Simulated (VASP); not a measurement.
KRbF2, 4 atoms in the cell. Symmetry: R-3m, No. 166, trigonal system. Conventional cell: a = 3.864 Å, b = 3.864 Å, c = 18.975 Å, α = 90.00°, β = 90.00°, γ = 120.00°. K (site symmetry -3m) has 6 F at 2.69 Å within 3.5 Å. Within 3.7 Å of Rb (site symmetry -3m) lie 6 F at 2.78 Å. Within 3.5 Å of F (site symmetry 3m) lie 3 K at 2.69 Å and 3 Rb at 2.78 Å. 

- Program: VASP 6.6.1
- Task: single point
- Functional: PBE
- Potentials or basis: VASP PAW PBE potentials, release 64 (K_sv, Rb_sv, F)
- Cutoff: 520 eV
- k mesh: 6 × 6 × 6
- Occupations: gaussian, width 0.01 eV
- Spin: no spin polarisation
- Dipole correction: no
- Further INCAR settings: ALGO = Normal; EDIFF = 1e-06; NBANDS = 24

Potentials or basis: VASP PAW PBE potentials, release 64 (K_sv, Rb_sv, F).

Command:

```sh
$ cat potpaw_PBE.64/K_sv/POTCAR potpaw_PBE.64/Rb_sv/POTCAR potpaw_PBE.64/F/POTCAR > POTCAR
$ mpirun -np 1 vasp_std > vasp.out
```

Hardware: 1 thread of Intel(R) Xeon(R) Platinum 8375C CPU @ 2.90GHz (Ice Lake), on a shared host.

Task: Estimate the wall time of this run.

Result: It took 3.5 min on 1 thread of Intel(R) Xeon(R) Platinum 8375C CPU @ 2.90GHz (Ice Lake) (shared host), peak memory 0.36 GiB. Counts: scf iterations 15, k points 32.
